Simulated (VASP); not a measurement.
# BAs in VASP: single point with PBEsol+D4

Aim: the single point of BAs with PBEsol+D4.

Everything below comes from runs of VASP 6.6.1. Logs are shortened: lines on timing, memory, paths and dates and some standing lists are left out, and cuts for length are marked.

### Step 1. The cell of the first run

The cell holds a slab with vacuum, 2 atoms: a = 3.303 Å, b = 3.303 Å, c = 21.560 Å, α = 90.00°, β = 90.00°, γ = 120.00°.

### Step 2. Single point, PBEsol+D4

Contents of INCAR:

```
PREC = Accurate
ENCUT = 420
EDIFF = 1E-6
ISMEAR = 0
SIGMA = 0.04
LREAL = F
LASPH = T
NELM = 120
ALGO = Normal
ISIF = 2
LWAVE = F
LCHARG = T
LDIPOL = T
IDIPOL = 3
DIPOL = 0.5 0.5 0.652
GGA = PS
IVDW = 13
LELF = T
LVHAR = T
LVACPOTAV = T
NBANDS = 11
GGA_COMPAT = F
NELMDL = -8
```

Contents of KPOINTS:

```
Automatic mesh
0
Gamma
  12 12 1
```

Contents of POSCAR:

```
BAs
1.0
    3.3030855975      0.0000000000      0.0000000000
   -1.6515427988      2.8605560383      0.0000000000
    0.0000000000      0.0000000000     21.5600000000
B As
1 1
Direct
    0.0000000000      0.0000000000      0.6522413076
    0.3333333333      0.6666666667      0.6514979469
```

Potentials or basis: VASP PAW PBE potentials, release 64 (B, As).

The run is started by

```console
$ cat potpaw_PBE.64/B/POTCAR potpaw_PBE.64/As/POTCAR > POTCAR
$ mpirun -np 1 vasp_std > vasp.out
```

OUTCAR:

```text
PREC = Accurate
   ENCUT = 420
   EDIFF = 1E-6
   ISMEAR = 0
   LREAL = F
   LASPH = T
   NELM = 120
   ISIF = 2
   GGA = PS
   IVDW = 13
   NELMDL = -8

 ion  position               nearest neighbor table
   1  0.000  0.000  0.652-   2 1.91   2 1.91   2 1.91
   2  0.333  0.667  0.651-   1 1.91   1 1.91   1 1.91

  LATTYP: Found a hexagonal cell.
 ALAT       =     3.3030855975
 C/A-ratio  =     6.5272301803

  Lattice vectors:

 A1 = (   3.3030855975,   0.0000000000,   0.0000000000)
 A2 = (  -1.6515427988,   2.8605560383,   0.0000000000)
 A3 = (   0.0000000000,   0.0000000000,  21.5600000000)

Analysis of symmetry for initial positions (statically):
=====================================================================
 Subroutine PRICEL returns:
 Original cell was already a primitive cell.

 Routine SETGRP: Setting up the symmetry group for a
 hexagonal supercell.

 Subroutine GETGRP returns: Found  6 space group operations
 (whereof  6 operations were pure point group operations)
 out of a pool of 24 trial point group operations.

The static configuration has the point symmetry C_3v.

Analysis of symmetry for dynamics (positions and initial velocities):
=====================================================================
 Subroutine PRICEL returns:
 Original cell was already a primitive cell.

 Routine SETGRP: Setting up the symmetry group for a
 hexagonal supercell.

 Subroutine GETGRP returns: Found  6 space group operations
 (whereof  6 operations were pure point group operations)
 out of a pool of 24 trial point group operations.

The dynamic configuration has the point symmetry C_3v.

 Subroutine INISYM returns: Found  6 space group operations
 (whereof  6 operations are pure point group operations),
 and found     1 'primitive' translations

----------------------------------------------------------------------------------------

                                     Primitive cell

  volume of cell :     203.7131

  direct lattice vectors                    reciprocal lattice vectors
     3.303085597  0.000000000  0.000000000     0.302747225  0.174791192  0.000000000
    -1.651542799  2.860556038  0.000000000     0.000000000  0.349582384  0.000000000
     0.000000000  0.000000000 21.560000000     0.000000000  0.000000000  0.046382189

  length of vectors
     3.303085597  3.303085598 21.560000000     0.349582384  0.349582384  0.046382189

  position of ions in fractional coordinates (direct lattice)
     0.000000000  0.000000000  0.652241308
     0.333333333  0.666666667  0.651497947

  ion indices of the primitive-cell ions
   primitive index   ion index
                 1           1
                 2           2

----------------------------------------------------------------------------------------

 KPOINTS: Automatic mesh

Automatic generation of k-mesh.
 Grid dimensions read from file:
 generate k-points for:   12   12    1

 Generating k-lattice:

  Cartesian coordinates                     Fractional coordinates (reciprocal lattice)
     0.025228935  0.014565933  0.000000000     0.083333333  0.000000000  0.000000000
     0.000000000  0.029131865  0.000000000     0.000000000  0.083333333  0.000000000
     0.000000000  0.000000000  0.046382189     0.000000000  0.000000000  1.000000000

  Length of vectors
     0.029131865  0.029131865  0.046382189

  Shift w.r.t. Gamma in fractional coordinates (k-lattice)
     0.000000000  0.000000000  0.000000000

 Subroutine IBZKPT returns following result:
 ===========================================

 Found     19 irreducible k-points:

 Following reciprocal coordinates:
            Coordinates               Weight
  0.000000  0.000000  0.000000      1.000000
  0.083333  0.000000  0.000000      6.000000
  0.166667  0.000000  0.000000      6.000000
  0.250000 -0.000000  0.000000      6.000000
  0.333333  0.000000  0.000000      6.000000
  0.416667 -0.000000  0.000000      6.000000
[... 11 lines left out ...]
  0.333333  0.250000  0.000000     12.000000
  0.333333  0.333333  0.000000      2.000000
   k-points           NKPTS =     19   k-points in BZ     NKDIM =     19   number of bands    NBANDS=     11
   number of dos      NEDOS =    301   number of ions     NIONS =      2
   total plane-waves  NPLWV =  82944
   dimension x,y,z NGX =    24 NGY =   24 NGZ =  144
   dimension x,y,z NGXF=    48 NGYF=   48 NGZF=  288
   ions per type =               1   1
   NGX,Y,Z   is equivalent  to a cutoff of  12.08, 12.08, 11.10 a.u.
   NGXF,Y,Z  is equivalent  to a cutoff of  24.16, 24.16, 22.21 a.u.
 SYSTEM =  unknown system
   PREC   = accura    normal or accurate (medium, high low for compatibility)
   ISTART =      0    job   : 0-new  1-cont  2-samecut
   ICHARG =      2    charge: 1-file 2-atom 10-const
   ISPIN  =      1    spin polarized calculation?
   LNONCOLLINEAR =      F non collinear calculations
   LSORBIT =      F    spin-orbit coupling
   LASPH  =      T    aspherical Exc in radial PAW
   ENCUT  =  420.0 eV  30.87 Ry    5.56 a.u.   5.52  5.52 36.03*2*pi/ulx,y,z
   NELM   =    120;   NELMIN=  2; NELMDL= -8     # of ELM steps
   EDIFF  = 0.1E-05   stopping-criterion for ELM
   LREAL  =      F    real-space projection
   EDIFFG = 0.1E-04   stopping-criterion for IOM
   NSW    =      0    number of steps for IOM
   IBRION =     -1    ionic relax: 0-MD 1-quasi-New 2-CG
   NFREE  =      0    steps in history (QN), initial steepest desc. (CG)
   ISIF   =      2    stress and relaxation
   ISYM   =      2    0-nonsym 1-usesym 2-fastsym
   POTIM  = 0.5000    time-step for ionic-motion
   TEBEG  =    0.0;   TEEND  =   0.0 temperature during run
   PSTRESS=    0.0 pullay stress
   NELECT =       8.0000    total number of electrons
   NUPDOWN=      -1.0000    fix difference up-down
   EMIN   =  10.00;   EMAX   =-10.00  energy-range for DOS
   EFERMI =   0.00;   METHOD = LEGACY
   ISMEAR =     0;   SIGMA  =   0.04  broadening in eV -4-tet -1-fermi 0-gaus
   EFERMI_NEDOS =   21; number of points for ismear=-14 and -15
   IALGO  =     38    algorithm
   IMIX   =      4    mixing-type and parameters
     AMIX     =   0.40;   BMIX     =  1.00
     AMIX_MAG =   1.60;   BMIX_MAG =  1.00
  volume/ion in A,a.u.               =     101.86       687.36
  Fermi-wavevector in a.u.,A,eV,Ry     =   0.556457  1.051552  4.212972  0.309645
  Thomas-Fermi vector in A             =   1.590632
   LORBIT       =      0    0 simple, 1 ext, 2 COOP (PROOUT), +10 PAW based schemes
   GGA     = PS    functional components
   LHFCALC =     F    Hartree Fock is set to
   AEXX    =    0.0000 exact exchange contribution
   IVDW    =    13    specifies the selected vdW correction
   LEPSILON=     F    determine dielectric tensor
   LRPA    =     F    only Hartree local field effects (RPA)
 non-spin polarized calculation
 Gauss-broadening in eV      SIGMA  =   0.04
  energy-cutoff  :      420.00
  volume of cell :      203.71
 maximum number of plane-waves:      4057
 NGX is ok and might be reduce to    24
   NGX = 11   NGY = 11   NGZ = 73

 dipolmoment           0.000000      0.000000     -0.000001 electrons x Angstroem

 number of electron       8.0000001 magnetization

 dipolmoment           0.000000      0.000000      0.000846 electrons x Angstroem

 Free energy of the ion-electron system (eV)
  ---------------------------------------------------
  ext. energy  EPLUGINS =         0.00000000
  ---------------------------------------------------
  free energy    TOTEN  =       -11.20572857 eV

  energy without entropy =      -11.20572857  energy(sigma->0) =      -11.20572857

 E-fermi :  -3.2608     XC(G=0):  -2.0312

 val. band max:       -3.4603397355   @ k =   0.3333   0.3333   0.0000
 cond. band min:      -2.7664138513   @ k =   0.3333   0.3333   0.0000
 fundamental gap:      0.6939258842
 Fermi energy:        -3.2607932203

 k-point     1 :       0.0000    0.0000    0.0000
  band No.  band energies     occupation
      1     -17.6706      2.00000
      2      -7.7157      2.00000
      3      -4.9040      2.00000
      4      -4.9040      2.00000
      5       0.1490      0.00000
      6       1.2126      0.00000
      7       1.2419      0.00000
      8       1.4953      0.00000
      9       1.5857      0.00000
     10       1.5857      0.00000
     11       2.3354      0.00000

 k-point     2 :       0.0833    0.0000    0.0000
  band No.  band energies     occupation
      1     -17.5683      2.00000
      2      -7.5997      2.00000
      3      -5.5401      2.00000
      4      -5.1360      2.00000
      5       0.2709      0.00000
      6       1.0537      0.00000
      7       1.3367      0.00000
      8       1.6163      0.00000
      9       2.0394      0.00000
     10       2.1576      0.00000
     11       2.4574      0.00000

 k-point     3 :       0.1667    0.0000    0.0000
  band No.  band energies     occupation
      1     -17.2646      2.00000
      2      -7.2546      2.00000
      3      -6.9589      2.00000
      4      -5.6692      2.00000
      5       0.5341      0.00000
      6       0.6741      0.00000
      7       1.7008      0.00000
      8       1.9979      0.00000
      9       2.7514      0.00000
     10       3.0597      0.00000
     11       3.1198      0.00000
[... 197 lines left out ...]
 k-point    18 :       0.3333    0.2500    0.0000
  band No.  band energies     occupation
      1     -14.7196      2.00000
      2     -11.4526      2.00000
      3      -9.3813      2.00000
      4      -4.0153      2.00000
      5      -2.2439      0.00000
      6       2.8841      0.00000
      7       3.1770      0.00000
      8       4.4751      0.00000
      9       5.4147      0.00000
     10       6.0175      0.00000
     11       6.2018      0.00000

 k-point    19 :       0.3333    0.3333    0.0000
  band No.  band energies     occupation
      1     -14.5151      2.00000
      2     -11.4873      2.00000
      3      -9.8104      2.00000
      4      -3.4603      2.00000
      5      -2.7664      0.00000
      6       2.8484      0.00000
      7       3.5647      0.00000
      8       5.1810      0.00000
      9       6.0068      0.00000
     10       6.4446      0.00000
     11       7.1258      0.00000

------------------------ aborting loop because EDIFF is reached ----------------------------------------

 vacuum level on the upper side and lower side of the slab       (xc-potential included)        -0.106        -0.112

  DFT-D4 for vdW energy calculation

  Edisp (eV):   -0.15527

  FORCE on cell =-STRESS in cart. coord.  units (eV):
  Direction    XX          YY          ZZ          XY          YZ          ZX
  --------------------------------------------------------------------------------------
  -------------------------------------------------------------------------------------
  Total       2.02343     2.02343    -0.00740    -0.00000     0.00000    -0.00000
  in kB      15.91401    15.91401    -0.05821    -0.00000     0.00000    -0.00000
  external pressure =       10.59 kB  Pullay stress =        0.00 kB

 VOLUME and BASIS-vectors are now :
 -----------------------------------------------------------------------------
  energy-cutoff  :      420.00
  volume of cell :      203.71
      direct lattice vectors                 reciprocal lattice vectors
     3.303085597  0.000000000  0.000000000     0.302747225  0.174791192  0.000000000
    -1.651542799  2.860556038  0.000000000     0.000000000  0.349582384  0.000000000
     0.000000000  0.000000000 21.560000000     0.000000000  0.000000000  0.046382189

 POSITION                                       TOTAL-FORCE (eV/Angst)
 -----------------------------------------------------------------------------------
      0.00000      0.00000     14.06232         0.000000      0.000000     -0.016483
     -0.00000      1.90704     14.04630         0.000000      0.000000      0.016483
 -----------------------------------------------------------------------------------
    total drift:                                0.000000     -0.000000     -0.000064

  FREE ENERGIE OF THE ION-ELECTRON SYSTEM (eV)
  ---------------------------------------------------
  free  energy   TOTEN  =       -11.3609937128 eV

  energy  without entropy=      -11.3609937128  energy(sigma->0) =      -11.36099371

 vacuum level on the upper side and lower side of the slab         1.412         1.396
```

Run time: 53 s. Hardware: 1 thread of Intel Xeon Platinum 8488C (Sapphire Rapids), shared host; peak memory 0.26 GiB.

What came out:

```yaml
Free_energy: -11.3610 eV
Largest_force: 0.016 eV/Å
Band_gap_on_the_k_mesh: 0.69 eV
Dispersion_energy_per_atom: -0.078 eV
Ionisation_potential_of_the_upper_face: 4.87 eV
```

Forces in eV/Å, atoms in the order of the input:
```
B    0.000  0.000 -0.016
As   0.000  0.000  0.016
```

Levels at points of the mesh, in eV from the valence-band top:
```csv
k point,band 2,band 3,band 4,band 5,band 6,band 7
"(0.00, 0.00, 0.00)",-4.26,-1.44,-1.44,3.61,4.67,4.70
"(0.50, 0.00, 0.00)",-8.48,-3.68,-1.15,1.40,2.75,7.63
```

Caveat: semilocal functionals underestimate gaps, and a narrow one can read as zero; the PAW data sets were made with another functional, which shifts forces and pressure a little.
